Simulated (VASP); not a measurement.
# KI (Pm-3m) in VASP: G0W0 quasiparticle levels with PBE

Aim: the G0W0 quasiparticle levels of KI with PBE.

Program: VASP 6.6.1. These are calculated values, not measurements. Logs are shortened: lines on timing, memory, paths and dates and some standing lists are left out, and cuts for length are marked.

### 1 The cell of the first run

Symmetry: Pm-3m, No. 221, cubic system. The conventional cell has a = 4.291 Å, b = 4.291 Å, c = 4.291 Å, α = 90.00°, β = 90.00°, γ = 90.00°. Within 4.9 Å of K (site symmetry m-3m) lie 8 I at 3.72 Å and 6 K at 4.29 Å. I (site symmetry m-3m) has 8 K at 3.72 Å and 6 I at 4.29 Å within 4.9 Å.

### 2 G0W0 quasiparticle levels, PBE

Input file POSCAR:

```
KI
1.0
    4.2909468193      0.0000000000      0.0000000000
    0.0000000000      4.2909468193      0.0000000000
    0.0000000000      0.0000000000      4.2909468193
K I
1 1
Direct
    0.0000000000      0.0000000000      0.0000000000
    0.5000000000      0.5000000000      0.5000000000
```

Input file INCAR.step1:

```
PREC = Accurate
ENCUT = 500
EDIFF = 1E-8
ISMEAR = 0
SIGMA = 0.01
LREAL = F
LASPH = T
NELM = 100
ALGO = Normal
LWAVE = T
LCHARG = F
GGA = PE
```

Input file INCAR.step2:

```
PREC = Accurate
ENCUT = 500
EDIFF = 1E-8
ISMEAR = 0
SIGMA = 0.01
LREAL = F
LASPH = T
NELM = 1
ALGO = Exact
LWAVE = T
LCHARG = F
GGA = PE
NBANDS = 243
LOPTICS = T
ISTART = 1
```

Input file INCAR.step3:

```
PREC = Accurate
ENCUT = 500
EDIFF = 1E-8
ISMEAR = 0
SIGMA = 0.01
LREAL = F
LASPH = T
ALGO = EVGW0
LWAVE = F
LCHARG = F
GGA = PE
NELMGW = 1
NBANDS = 243
ENCUTGW = 120.0
NOMEGA = 96
PRECFOCK = Fast
ISTART = 1
NBANDSGW = 16
OMEGAMAX = 20
```

Input file KPOINTS:

```
regular mesh
0
Gamma
  4 4 4
```

Potentials or basis: VASP PAW PBE potentials, release 64 (K_sv_GW, I_GW).

The run is started by

```sh
$ cat potpaw_PBE.64/K_sv_GW/POTCAR potpaw_PBE.64/I_GW/POTCAR > POTCAR
$ cp INCAR.step1 INCAR
$ mpirun -np 1 vasp_std > vasp.out
$ cp INCAR.step2 INCAR
$ mpirun -np 1 vasp_std > vasp.out
$ cp INCAR.step3 INCAR
$ mpirun -np 1 vasp_std > vasp.out
```

OUTCAR:

```text
PREC = Accurate
   ENCUT = 500
   EDIFF = 1E-8
   ISMEAR = 0
   LREAL = F
   LASPH = T
   GGA = PE
   NELMGW = 1
   ENCUTGW = 120.0
   PRECFOCK = Fast
   ISTART = 1

 ion  position               nearest neighbor table
   1  0.000  0.000  0.000-
   2  0.500  0.500  0.500-

  LATTYP: Found a simple cubic cell.
 ALAT       =     4.2909468193

  Lattice vectors:

 A1 = (   4.2909468193,   0.0000000000,   0.0000000000)
 A2 = (   0.0000000000,   4.2909468193,   0.0000000000)
 A3 = (   0.0000000000,   0.0000000000,   4.2909468193)

Analysis of symmetry for initial positions (statically):
=====================================================================
 Subroutine PRICEL returns:
 Original cell was already a primitive cell.

 Routine SETGRP: Setting up the symmetry group for a
 simple cubic supercell.

 Subroutine GETGRP returns: Found 48 space group operations
 (whereof 48 operations were pure point group operations)
 out of a pool of 48 trial point group operations.

The static configuration has the point symmetry O_h .

Analysis of symmetry for dynamics (positions and initial velocities):
=====================================================================
 Subroutine PRICEL returns:
 Original cell was already a primitive cell.

 Routine SETGRP: Setting up the symmetry group for a
 simple cubic supercell.

 Subroutine GETGRP returns: Found 48 space group operations
 (whereof 48 operations were pure point group operations)
 out of a pool of 48 trial point group operations.

The dynamic configuration has the point symmetry O_h .

 Subroutine INISYM returns: Found 48 space group operations
 (whereof 48 operations are pure point group operations),
 and found     1 'primitive' translations

----------------------------------------------------------------------------------------

                                     Primitive cell

  volume of cell :      79.0059

  direct lattice vectors                    reciprocal lattice vectors
     4.290946819  0.000000000  0.000000000     0.233048798  0.000000000  0.000000000
     0.000000000  4.290946819  0.000000000     0.000000000  0.233048798  0.000000000
     0.000000000  0.000000000  4.290946819     0.000000000  0.000000000  0.233048798

  length of vectors
     4.290946819  4.290946819  4.290946819     0.233048798  0.233048798  0.233048798

  position of ions in fractional coordinates (direct lattice)
     0.000000000  0.000000000  0.000000000
     0.500000000  0.500000000  0.500000000

  ion indices of the primitive-cell ions
   primitive index   ion index
                 1           1
                 2           2

----------------------------------------------------------------------------------------

 KPOINTS: regular mesh

Automatic generation of k-mesh.
 Grid dimensions read from file:
 generate k-points for:    4    4    4

 Generating k-lattice:

  Cartesian coordinates                     Fractional coordinates (reciprocal lattice)
     0.058262200  0.000000000  0.000000000     0.250000000  0.000000000  0.000000000
     0.000000000  0.058262200  0.000000000     0.000000000  0.250000000  0.000000000
     0.000000000  0.000000000  0.058262200     0.000000000  0.000000000  0.250000000

  Length of vectors
     0.058262200  0.058262200  0.058262200

  Shift w.r.t. Gamma in fractional coordinates (k-lattice)
     0.000000000  0.000000000  0.000000000

 Subroutine IBZKPT returns following result:
 ===========================================

 Found     10 irreducible k-points:

 Following reciprocal coordinates:
            Coordinates               Weight
  0.000000  0.000000  0.000000      1.000000
  0.250000  0.000000  0.000000      6.000000
  0.500000  0.000000  0.000000      3.000000
  0.250000  0.250000  0.000000     12.000000
  0.500000  0.250000  0.000000     12.000000
  0.500000  0.500000  0.000000      3.000000
  0.250000  0.250000  0.250000      8.000000
  0.500000  0.250000  0.250000     12.000000
  0.500000  0.500000  0.250000      6.000000
  0.500000  0.500000  0.500000      1.000000
   k-points           NKPTS =     10   k-points in BZ     NKDIM =     64   number of bands    NBANDS=    243
   number of dos      NEDOS =    301   number of ions     NIONS =      2
   total plane-waves  NPLWV =  32768
   dimension x,y,z NGX =    32 NGY =   32 NGZ =   32
   dimension x,y,z NGXF=    64 NGYF=   64 NGZF=   64
   ions per type =               1   1
   NGX,Y,Z   is equivalent  to a cutoff of  12.40, 12.40, 12.40 a.u.
   NGXF,Y,Z  is equivalent  to a cutoff of  24.80, 24.80, 24.80 a.u.
 SYSTEM =  unknown system
   PREC   = accura    normal or accurate (medium, high low for compatibility)
   ISTART =      1    job   : 0-new  1-cont  2-samecut
   ICHARG =      0    charge: 1-file 2-atom 10-const
   ISPIN  =      1    spin polarized calculation?
   LNONCOLLINEAR =      F non collinear calculations
   LSORBIT =      F    spin-orbit coupling
   LASPH  =      T    aspherical Exc in radial PAW
   ENCUT  =  500.0 eV  36.75 Ry    6.06 a.u.   7.82  7.82  7.82*2*pi/ulx,y,z
   NELM   =     60;   NELMIN=  2; NELMDL=  0     # of ELM steps
   EDIFF  = 0.1E-07   stopping-criterion for ELM
   LREAL  =      F    real-space projection
   EDIFFG = 0.1E-06   stopping-criterion for IOM
   NSW    =      0    number of steps for IOM
   IBRION =     -1    ionic relax: 0-MD 1-quasi-New 2-CG
   NFREE  =      0    steps in history (QN), initial steepest desc. (CG)
   ISIF   =      0    stress and relaxation
   ISYM   =      3    0-nonsym 1-usesym 2-fastsym
   POTIM  = 0.5000    time-step for ionic-motion
   TEBEG  =    0.0;   TEEND  =   0.0 temperature during run
   PSTRESS=    0.0 pullay stress
   NELECT =      16.0000    total number of electrons
   NUPDOWN=      -1.0000    fix difference up-down
   EMIN   =  10.00;   EMAX   =-10.00  energy-range for DOS
   EFERMI =   0.00;   METHOD = LEGACY
   ISMEAR =     0;   SIGMA  =   0.01  broadening in eV -4-tet -1-fermi 0-gaus
   EFERMI_NEDOS =   21; number of points for ismear=-14 and -15
   IALGO  =     38    algorithm
   IMIX   =      4    mixing-type and parameters
     AMIX     =   0.40;   BMIX     =  1.00
     AMIX_MAG =   1.60;   BMIX_MAG =  1.00
  volume/ion in A,a.u.               =      39.50       266.58
  Fermi-wavevector in a.u.,A,eV,Ry     =   0.961380  1.816745 12.575202  0.924251
  Thomas-Fermi vector in A             =   2.090747
   LORBIT       =      0    0 simple, 1 ext, 2 COOP (PROOUT), +10 PAW based schemes
   GGA     = PE    functional components
   LHFCALC =     T    Hartree Fock is set to
   PRECFOCK=fast      Normal, Fast or Accurate (Low or Medium for compatibility)
   ENCUT4O =  -1.0   cutoff for four orbital integrals eV
   NKREDX  =     1    reduce k-point grid by
   NKREDY  =     1    reduce k-point grid by
   NKREDZ  =     1    reduce k-point grid by
   AEXX    =    1.0000 exact exchange contribution
   HFSCREEN=    0.0000 screening length (either q_TF or 0.3 A-1)
   HFSCREENC=   0.0000 screening length for correlation (either q_TF or 0.3 A-1)
   ENCUTFOCK=  -1.0 apply spherical cutoff to Coloumb kernel
   IVDW    =     0    specifies the selected vdW correction
   LEPSILON=     F    determine dielectric tensor
   LRPA    =     F    only Hartree local field effects (RPA)
   LRPAFORCE           =     F    calculate RPA forces
   ENCUTGW             = 120.0    cutoff for response function in eV
   ENCUTGWSOFT         =  96.0    soft cutoff for Coulomb kernel in GW response function in eV
   ENCUTLF             =  -1.0    cutoff for local field effects
   NELMGW              =     1    number of iterations in solving QP/BSE equation
   NELMHF              =     1    number of iterations in the inner HF iteration
   NKREDLFX            =     1    NKREDLFY  =   1   NKREDLFZ  =   1
 non-spin polarized calculation
 Gauss-broadening in eV      SIGMA  =   0.01
  energy-cutoff  :      500.00
  volume of cell :       79.01
 maximum number of plane-waves:      2022
 NGX is ok and might be reduce to    32
   NGX = 15   NGY = 15   NGZ = 15
 maximum number of plane-waves:       251
 NGX is ok and might be reduce to    18

 QP shifts <psi_nk| G(iteration)W_0 |psi_nk>: iteration 1
 for sc-GW calculations column KS-energies equals QP-energies in previous step
 and V_xc(KS)=  KS-energies - (<T + V_ion + V_H > + <T+V_H+V_ion>^1  + <V_x>^1)

 k-point   1 :       0.0000    0.0000    0.0000
  band No.  KS-energies  QP-energies   sigma(KS)   V_xc(KS)     V^pw_x(r,r')   Z            occupation Imag(sigma)

      1     -27.4527     -29.0263     -21.1616     -18.5201     -30.7321       0.5957       2.0000       0.4019
      2     -10.9057     -13.6778     -21.3559     -17.8222     -24.6607       0.7845       2.0000       0.0818
      3     -10.9057     -13.6778     -21.3559     -17.8222     -24.6607       0.7845       2.0000       0.0818
      4     -10.9057     -13.6778     -21.3559     -17.8222     -24.6607       0.7845       2.0000       0.0818
      5      -9.2309     -10.3176     -13.5579     -12.0028     -18.9326       0.6988       2.0000       1.2202
      6       1.5664       0.0908     -12.9465     -11.0656     -14.1359       0.7845       2.0000       0.0373
[... 8 lines left out ...]
     15      12.3770      14.0910      -8.5526     -10.7293      -4.5976       0.7874       0.0000      -0.1021
     16      12.3770      14.0910      -8.5526     -10.7293      -4.5976       0.7874       0.0000      -0.1021

 k-point   2 :       0.2500    0.0000    0.0000
  band No.  KS-energies  QP-energies   sigma(KS)   V_xc(KS)     V^pw_x(r,r')   Z            occupation Imag(sigma)

      1     -27.4504     -29.0248     -21.1650     -18.5242     -30.7356       0.5962       2.0000       0.4019
      2     -10.9911     -13.7089     -20.9907     -17.4944     -24.3852       0.7774       2.0000       0.1314
      3     -10.9000     -13.6721     -21.3673     -17.8360     -24.6713       0.7850       2.0000       0.0793
      4     -10.9000     -13.6721     -21.3673     -17.8360     -24.6713       0.7850       2.0000       0.0793
      5      -9.0794     -10.2172     -13.9532     -12.3612     -19.1823       0.7147       2.0000       1.1505
      6       0.4272      -1.1305     -12.0039      -9.9968     -13.3753       0.7761       2.0000       0.0479
[... 8 lines left out ...]
     15      10.7052      11.7461      -7.2377      -8.5459      -3.4945       0.7956       0.0000      -0.0785
     16      12.1979      13.2144      -7.8715      -9.1867      -3.8102       0.7728       0.0000      -0.1279

 k-point   3 :       0.5000    0.0000    0.0000
  band No.  KS-energies  QP-energies   sigma(KS)   V_xc(KS)     V^pw_x(r,r')   Z            occupation Imag(sigma)

      1     -27.4480     -29.0243     -21.1683     -18.5282     -30.7391       0.5971       2.0000       0.4019
      2     -11.0685     -13.7314     -20.7170     -17.2455     -24.1776       0.7671       2.0000       0.1658
      3     -10.8942     -13.6643     -21.3786     -17.8498     -24.6816       0.7850       2.0000       0.0769
      4     -10.8942     -13.6643     -21.3786     -17.8498     -24.6816       0.7850       2.0000       0.0769
      5      -8.9286     -10.0618     -14.2594     -12.6584     -19.3758       0.7079       2.0000       1.0759
      6      -0.3622      -2.0013     -11.6600      -9.5254     -13.2818       0.7679       2.0000       0.0620
[... 114 lines left out ...]
      1     -27.4414     -29.0229     -21.1788     -18.5394     -30.7486       0.5992       2.0000       0.4027
      2     -10.9795     -13.7507     -21.2101     -17.6671     -24.5172       0.7822       2.0000       0.0847
      3     -10.9795     -13.7507     -21.2101     -17.6671     -24.5172       0.7822       2.0000       0.0847
      4     -10.9283     -13.6969     -21.3120     -17.7797     -24.6151       0.7838       2.0000       0.0774
      5      -8.7992      -9.9039     -13.8488     -12.3646     -19.0419       0.7443       2.0000       1.1423
      6       0.2421      -1.3544     -12.2499     -10.1822     -13.7633       0.7721       2.0000       0.0528
[... 8 lines left out ...]
     15      11.4126      13.4262      -8.7507     -11.2991      -4.7943       0.7901       0.0000      -0.0907
     16      11.6895      14.3497      -9.7510     -13.1100      -5.8340       0.7920       0.0000      -0.0885

 k-point  10 :       0.5000    0.5000    0.5000
  band No.  KS-energies  QP-energies   sigma(KS)   V_xc(KS)     V^pw_x(r,r')   Z            occupation Imag(sigma)

      1     -27.4393     -29.0214     -21.1828     -18.5430     -30.7518       0.5993       2.0000       0.4027
      2     -10.9702     -13.7295     -21.2300     -17.6931     -24.5340       0.7801       2.0000       0.0779
      3     -10.9702     -13.7295     -21.2300     -17.6931     -24.5340       0.7801       2.0000       0.0779
      4     -10.9702     -13.7295     -21.2300     -17.6931     -24.5340       0.7801       2.0000       0.0779
      5      -8.7105      -9.7955     -13.9098     -12.4421     -19.0667       0.7393       2.0000       1.1172
      6       0.2696      -1.3162     -12.1770     -10.1228     -13.6698       0.7720       2.0000       0.0525
[... 8 lines left out ...]
     15      11.0782      11.7331      -6.6984      -7.5319      -2.5293       0.7857       0.0000      -0.1065
     16      11.7377      14.4337      -9.7960     -13.2138      -5.8908       0.7888       0.0000      -0.0906
```

Wall time 18 min (1 thread of Intel Xeon 8259CL, shared host); peak memory 1.1 GiB.

What came out:

| Item | Value |
| --- | --- |
| Quasiparticle gap | 5.25 eV |
| Least direct quasiparticle gap | 5.65 eV |
| Band gap of the starting levels on the mesh | 3.32 eV |
| Least direct gap of the starting levels on the mesh | 3.68 eV |

Caveat: the k points lie up to 0.37 Å⁻¹ apart; bands, screening cutoff and mesh are small and nothing is extrapolated, so the quasiparticle values aren't converged; the structure was generated, so it needn't be the stable form of KI; spin-orbit coupling is left out, which moves the levels of the heavy elements.
